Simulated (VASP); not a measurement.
# InGaP2 (R3m) in VASP: further runs, part 2 of 2

VASP 6.6.1.

### Step 3. Relaxation of cell and atoms, r2SCAN

This run uses another cell than the first one, of 23.64 Å³/atom.

The input, POSCAR:

```
InGaP2
1.0
    2.0267958385      1.1701711230      6.6445557896
   -2.0267958385      1.1701711230      6.6445557896
    0.0000000000     -2.3403422459      6.6445557896
Ga In P
1 1 2
Direct
    0.9997845563     -0.0002154437     -0.0002154437
    0.4994861162      0.4994861162      0.4994861162
    0.3702370728      0.3702370728      0.3702370728
    0.8804922547      0.8804922547      0.8804922547
```

The input, INCAR.step1:

```
SYSTEM = InGaP2
PREC = Accurate
ENCUT = 600
ISMEAR = -1
SIGMA = 0.02
LREAL = .FALSE.
LASPH = .TRUE.
NELM = 100
GGA = PE
ALGO = Normal
EDIFF = 1E-4
LWAVE = .TRUE.
LCHARG = .FALSE.
```

The input, INCAR.step2:

```
SYSTEM = InGaP2
PREC = Accurate
ENCUT = 600
EDIFF = 1E-6
ISMEAR = -1
SIGMA = 0.02
LREAL = .FALSE.
LASPH = .TRUE.
NELM = 100
ALGO = Normal
ISIF = 3
LWAVE = .FALSE.
LCHARG = .FALSE.
METAGGA = R2SCAN
LMIXTAU = .TRUE.
IBRION = 2
NSW = 80
EDIFFG = -0.005
ISTART = 1
```

The input, KPOINTS:

```
regular mesh
0
G
  6 6 6
  0 0 0
```

Potentials or basis: VASP PAW PBE potentials, release 64 (Ga_d, In_d, P).

Run with:

```sh
cat potpaw_PBE.64/Ga_d/POTCAR potpaw_PBE.64/In_d/POTCAR potpaw_PBE.64/P/POTCAR > POTCAR
cp INCAR.step1 INCAR
mpirun -np 1 vasp_std > vasp.out
cp INCAR.step2 INCAR
mpirun -np 1 vasp_std > vasp.out
```

OUTCAR:

```text
SYSTEM = InGaP2
   PREC = Accurate
   ENCUT = 600
   EDIFF = 1E-6
   ISMEAR = -1
   LREAL = .FALSE.
   LASPH = .TRUE.
   NELM = 100
   ISIF = 3
   METAGGA = R2SCAN
   IBRION = 2
   NSW = 80
   EDIFFG = -0.005
   ISTART = 1

 ion  position               nearest neighbor table
   1  1.000  1.000  1.000-   4 2.38   3 2.45   3 2.45   3 2.45
   2  0.499  0.499  0.499-   4 2.53   4 2.53   4 2.53   3 2.58
   3  0.370  0.370  0.370-   1 2.45   1 2.45   1 2.45   2 2.58
   4  0.880  0.880  0.880-   1 2.38   2 2.53   2 2.53   2 2.53

  LATTYP: Found a trigonal (rhomboedric) cell.
 ALAT       =     7.0446663135
 COS(alpha) =     0.8344500133

  Lattice vectors:

 A1 = (   2.0267958385,   1.1701711230,   6.6445557896)
 A2 = (  -2.0267958385,   1.1701711230,   6.6445557896)
 A3 = (   0.0000000000,  -2.3403422459,   6.6445557896)

Analysis of symmetry for initial positions (statically):
=====================================================================
 Subroutine PRICEL returns:
 Original cell was already a primitive cell.

 Routine SETGRP: Setting up the symmetry group for a
 trigonal (rhombohedral) supercell.

 Subroutine GETGRP returns: Found  6 space group operations
 (whereof  6 operations were pure point group operations)
 out of a pool of 12 trial point group operations.

The static configuration has the point symmetry C_3v.

Analysis of symmetry for dynamics (positions and initial velocities):
=====================================================================
 Subroutine PRICEL returns:
 Original cell was already a primitive cell.

 Routine SETGRP: Setting up the symmetry group for a
 trigonal (rhombohedral) supercell.

 Subroutine GETGRP returns: Found  6 space group operations
 (whereof  6 operations were pure point group operations)
 out of a pool of 12 trial point group operations.

The dynamic configuration has the point symmetry C_3v.

 Subroutine INISYM returns: Found  6 space group operations
 (whereof  6 operations are pure point group operations),
 and found     1 'primitive' translations

----------------------------------------------------------------------------------------

                                     Primitive cell

  volume of cell :      94.5533

  direct lattice vectors                    reciprocal lattice vectors
     2.026795839  1.170171123  6.644555790     0.246694803  0.142429311  0.050166383
    -2.026795839  1.170171123  6.644555790    -0.246694803  0.142429311  0.050166383
     0.000000000 -2.340342246  6.644555790     0.000000000 -0.284858622  0.050166383

  length of vectors
     7.044666314  7.044666314  7.044666314     0.289242287  0.289242287  0.289242287

  position of ions in fractional coordinates (direct lattice)
     0.999784556  0.999784556  0.999784556
     0.499486116  0.499486116  0.499486116
     0.370237073  0.370237073  0.370237073
     0.880492255  0.880492255  0.880492255

  ion indices of the primitive-cell ions
   primitive index   ion index
                 1           1
                 2           2
                 3           3
                 4           4

----------------------------------------------------------------------------------------

 KPOINTS: regular mesh

Automatic generation of k-mesh.
 Grid dimensions read from file:
 generate k-points for:    6    6    6

 Generating k-lattice:

  Cartesian coordinates                     Fractional coordinates (reciprocal lattice)
     0.041115800  0.023738218  0.008361064     0.166666667 -0.000000000 -0.000000000
    -0.041115800  0.023738218  0.008361064    -0.000000000  0.166666667 -0.000000000
     0.000000000 -0.047476437  0.008361064     0.000000000  0.000000000  0.166666667

  Length of vectors
     0.048207048  0.048207048  0.048207048

  Shift w.r.t. Gamma in fractional coordinates (k-lattice)
     0.000000000  0.000000000  0.000000000

 Subroutine IBZKPT returns following result:
 ===========================================

 Found     32 irreducible k-points:

 Following reciprocal coordinates:
            Coordinates               Weight
  0.000000  0.000000  0.000000      1.000000
  0.166667  0.000000  0.000000      6.000000
  0.333333  0.000000  0.000000      6.000000
  0.500000  0.000000 -0.000000      3.000000
  0.166667  0.166667  0.000000      6.000000
  0.333333  0.166667 -0.000000     12.000000
[... 16 lines left out ...]
  0.500000  0.500000  0.166667      6.000000
 -0.333333  0.500000  0.166667     12.000000
 [... further k-points ...]
   k-points           NKPTS =     32   k-points in BZ     NKDIM =     32   number of bands    NBANDS=     22
   number of dos      NEDOS =    301   number of ions     NIONS =      4
   total plane-waves  NPLWV = 175616
   dimension x,y,z NGX =    56 NGY =   56 NGZ =   56
   dimension x,y,z NGXF=   112 NGYF=  112 NGZF=  112
   ions per type =               1   1   2
   NGX,Y,Z   is equivalent  to a cutoff of  13.22, 13.22, 13.22 a.u.
   NGXF,Y,Z  is equivalent  to a cutoff of  26.43, 26.43, 26.43 a.u.
 SYSTEM =  InGaP2
   PREC   = accura    normal or accurate (medium, high low for compatibility)
   ISTART =      1    job   : 0-new  1-cont  2-samecut
   ICHARG =      0    charge: 1-file 2-atom 10-const
   ISPIN  =      1    spin polarized calculation?
   LNONCOLLINEAR =      F non collinear calculations
   LSORBIT =      F    spin-orbit coupling
   LASPH  =      T    aspherical Exc in radial PAW
   ENCUT  =  600.0 eV  44.10 Ry    6.64 a.u.  14.07 14.07 14.07*2*pi/ulx,y,z
   NELM   =    100;   NELMIN=  2; NELMDL=  0     # of ELM steps
   EDIFF  = 0.1E-05   stopping-criterion for ELM
   LREAL  =      F    real-space projection
   EDIFFG = -.5E-02   stopping-criterion for IOM
   NSW    =     80    number of steps for IOM
   IBRION =      2    ionic relax: 0-MD 1-quasi-New 2-CG
   NFREE  =      1    steps in history (QN), initial steepest desc. (CG)
   ISIF   =      3    stress and relaxation
   ISYM   =      2    0-nonsym 1-usesym 2-fastsym
   POTIM  = 0.5000    time-step for ionic-motion
   TEBEG  =    0.0;   TEEND  =   0.0 temperature during run
   PSTRESS=    0.0 pullay stress
   NELECT =      36.0000    total number of electrons
   NUPDOWN=      -1.0000    fix difference up-down
   EMIN   =  10.00;   EMAX   =-10.00  energy-range for DOS
   EFERMI =   0.00;   METHOD = LEGACY
   ISMEAR =    -1;   SIGMA  =   0.02  broadening in eV -4-tet -1-fermi 0-gaus
   EFERMI_NEDOS =   21; number of points for ismear=-14 and -15
   IALGO  =     38    algorithm
   IMIX   =      4    mixing-type and parameters
     AMIX     =   0.40;   BMIX     =  1.00
     AMIX_MAG =   1.60;   BMIX_MAG =  1.00
  volume/ion in A,a.u.               =      23.64       159.52
  Fermi-wavevector in a.u.,A,eV,Ry     =   1.186543  2.242241 19.155428  1.407884
  Thomas-Fermi vector in A             =   2.322713
   LORBIT       =      0    0 simple, 1 ext, 2 COOP (PROOUT), +10 PAW based schemes
   METAGGA = R2SCAN    functional components
   LHFCALC =     F    Hartree Fock is set to
   AEXX    =    0.0000 exact exchange contribution
   IVDW    =     0    specifies the selected vdW correction
   LEPSILON=     F    determine dielectric tensor
   LRPA    =     F    only Hartree local field effects (RPA)
 conjugate gradient relaxation of ions
 non-spin polarized calculation
  energy-cutoff  :      600.00
  volume of cell :       94.55
 maximum number of plane-waves:      3182
   NGX = 29   NGY = 29   NGZ = 29

--------------------------------------- Ionic step        1  -------------------------------------------

 number of electron      36.0000004 magnetization

 Free energy of the ion-electron system (eV)
  ---------------------------------------------------
  ext. energy  EPLUGINS =         0.00000000
  ---------------------------------------------------
  free energy    TOTEN  =       -53.56877059 eV

  energy without entropy =      -53.56877059  energy(sigma->0) =      -53.56877059

 E-fermi :   4.8848     XC(G=0):  -9.9981

 val. band max:        4.4612546591   @ k =   0.0000   0.0000   0.0000
 cond. band min:       5.3749272265   @ k =   0.0000   0.0000   0.0000
 fundamental gap:      0.9136725674
 Fermi energy:         4.8848118886

 k-point     1 :       0.0000    0.0000    0.0000
  band No.  band energies     occupation
      1     -10.7188      2.00000
      2     -10.6544      2.00000
      3     -10.6544      2.00000
      4     -10.5864      2.00000
      5     -10.5864      2.00000
      6     -10.2282      2.00000
[... 698 lines left out ...]
  FREE ENERGIE OF THE ION-ELECTRON SYSTEM (eV)
  ---------------------------------------------------
  free  energy   TOTEN  =       -53.5873975650 eV

  energy  without entropy=      -53.5873975650  energy(sigma->0) =      -53.58739756

[... ionic steps 4 to 7 ...]

--------------------------------------- Ionic step        8  -------------------------------------------

 number of electron      36.0000000 magnetization

------------------------ aborting loop because EDIFF is reached ----------------------------------------
[... 71 lines left out ...]
--------------------------------------- Ionic step       10  -------------------------------------------

 number of electron      36.0000001 magnetization

 Free energy of the ion-electron system (eV)
  ---------------------------------------------------
  ext. energy  EPLUGINS =         0.00000000
  ---------------------------------------------------
  free energy    TOTEN  =       -53.58750053 eV

  energy without entropy =      -53.58750053  energy(sigma->0) =      -53.58750053

 E-fermi :   5.1718     XC(G=0): -10.1377

 val. band max:        4.7726932426   @ k =   0.0000   0.0000   0.0000
 cond. band min:       5.8507875982   @ k =   0.0000   0.0000   0.0000
 fundamental gap:      1.0780943557
 Fermi energy:         5.1717917211

 k-point     1 :       0.0000    0.0000    0.0000
  band No.  band energies     occupation
      1     -10.4608      2.00000
      2     -10.3878      2.00000
      3     -10.3878      2.00000
      4     -10.3136      2.00000
      5     -10.3136      2.00000
      6      -9.9820      2.00000
[... 622 lines left out ...]
  FREE ENERGIE OF THE ION-ELECTRON SYSTEM (eV)
  ---------------------------------------------------
  free  energy   TOTEN  =       -53.5875005302 eV

  energy  without entropy=      -53.5875005302  energy(sigma->0) =      -53.58750053

 reached required accuracy - stopping structural energy minimisation
```

Run time: 43 min. Hardware: 1 thread of Intel Xeon 6975P-C (Granite Rapids), shared host; peak memory 0.54 GiB.

Results:

| Item | Value |
| --- | --- |
| Free energy | -53.5875 eV |
| Relaxed volume | 22.95 Å³/atom |
| Relaxed cell | a = 6.976 Å, b = 6.976 Å, c = 6.976 Å, α = 33.44°, β = 33.44°, γ = 33.44° |
| Space group after relaxing (to 0.1 Å) | R3m (No. 160) |
| Energy gained by relaxing | 4.7 meV/atom |
| Ionic steps | 10 |
| Pressure after relaxing | 0.0 GPa |
| Largest force after relaxing | 0.005 eV/Å |
| Band gap on the k mesh | 1.08 eV |

Forces in eV/Å, atoms in the order of the input:
```
Ga   0.000  0.000 -0.004
In   0.000  0.000 -0.001
P    0.000  0.000  0.005
P    0.000  0.000 -0.001
```

Step by step:
```tsv
step	energy change (eV)	largest force (eV/Å)	pressure (GPa)	volume (Å³)
1	0.0000	0.0523	-2.10	94.55
2	-0.0128	0.0630	1.31	90.37
3	-0.0186	0.0283	0.00	91.82
4	-0.0187	0.0154	0.02	91.81
5	-0.0187	0.0120	0.02	91.80
6	-0.0187	0.0091	0.03	91.79
7	-0.0187	0.0126	0.02	91.79
8	-0.0187	0.0097	-0.02	91.84
9	-0.0187	0.0053	0.01	91.81
10	-0.0187	0.0048	0.01	91.81
```

Final structure:
```
Ga In P
1.0
     2.00701    1.15875    6.57987
    -2.00701    1.15875    6.57987
     0.00000   -2.31750    6.57987
Ga In P
1 1 2
Direct
  0.99979 0.99979 0.99979
  0.49946 0.49946 0.49946
  0.37012 0.37012 0.37012
  0.88063 0.88063 0.88063
```

Levels at points of the mesh, in eV from the valence-band top:
| k point | band 16 | band 17 | band 18 | band 19 | band 20 | band 21 |
| --- | --- | --- | --- | --- | --- | --- |
| (0.00, 0.00, 0.00) | -0.20 | 0.00 | 0.00 | 1.08 | 2.11 | 4.10 |
| (0.50, 0.00, 0.00) | -3.07 | -2.31 | -1.71 | 2.25 | 3.19 | 4.76 |
| (0.50, 0.50, 0.00) | -2.69 | -1.20 | -1.08 | 1.57 | 1.92 | 2.31 |
| (0.50, 0.50, 0.50) | -1.05 | -0.40 | -0.40 | 1.54 | 2.85 | 4.60 |

Caveat: the PAW data sets were made with another functional, which shifts forces and pressure a little; spin-orbit coupling is left out, which moves the levels of the heavy elements. A k mesh can miss the band edges.
